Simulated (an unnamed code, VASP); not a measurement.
TiO: VASP beside the unnamed code

```
Ti O
1.0
     2.81915    0.00001    0.00000
    -1.40956    2.44144    0.00000
     0.00000    0.00000    5.45413
Ti O
2 2
Cartesian
  0.0000 1.6276 1.3635
  1.4096 0.8138 4.0906
  0.0000 0.0000 0.0000
  0.0000 0.0000 2.7271
```

Change from the starting cell: atom 4 moved 0.45 Å; relaxed back.

Alike in both runs: functional PBEsol; k mesh 12 × 12 × 6; occupations gaussian, width 0.15 eV; no spin polarisation.

The unnamed code relaxed the structure, and its values are those at the end. VASP's run is a single point on that final structure, the one shown.

|  | VASP | unnamed code |
| --- | --- | --- |
| version | VASP 6.6.1 | unnamed code |
| potentials or method | VASP PAW PBE potentials, release 64 (Ti_sv, O) | scalar-relativistic, plane waves, PAW |
| plane-wave cutoff (eV) | 600 | 420 |
| valence electrons in the cell | 36 | 36 |

|  | VASP | unnamed code | unnamed code less VASP |
| --- | --- | --- | --- |
| gap on the k mesh at the Fermi level (eV) | none | none | - |
| pressure (GPa) | 0.6 | 0.0 | -0.62 |

VASP's potentials were made for PBE, not for PBEsol. A gap of «none» marks a metal or a gap that the smearing closes. With one functional, cell and mesh, what is left measures potentials, basis and numerics.

Run times:

- unnamed code: 162 s of wall time on 2 threads of an Arm Neoverse V2, started by `dft run input.yaml --threads 2 --pin off --max-ram 5120MiB --backend cpu --events-out ev --progress --plain --runs-dir out`.

Each run was timed once on a shared host, so it is rough. The unnamed code's time covers its whole relaxation, of 7 steps. The unnamed code was a development build. These times show the scale of the cost.
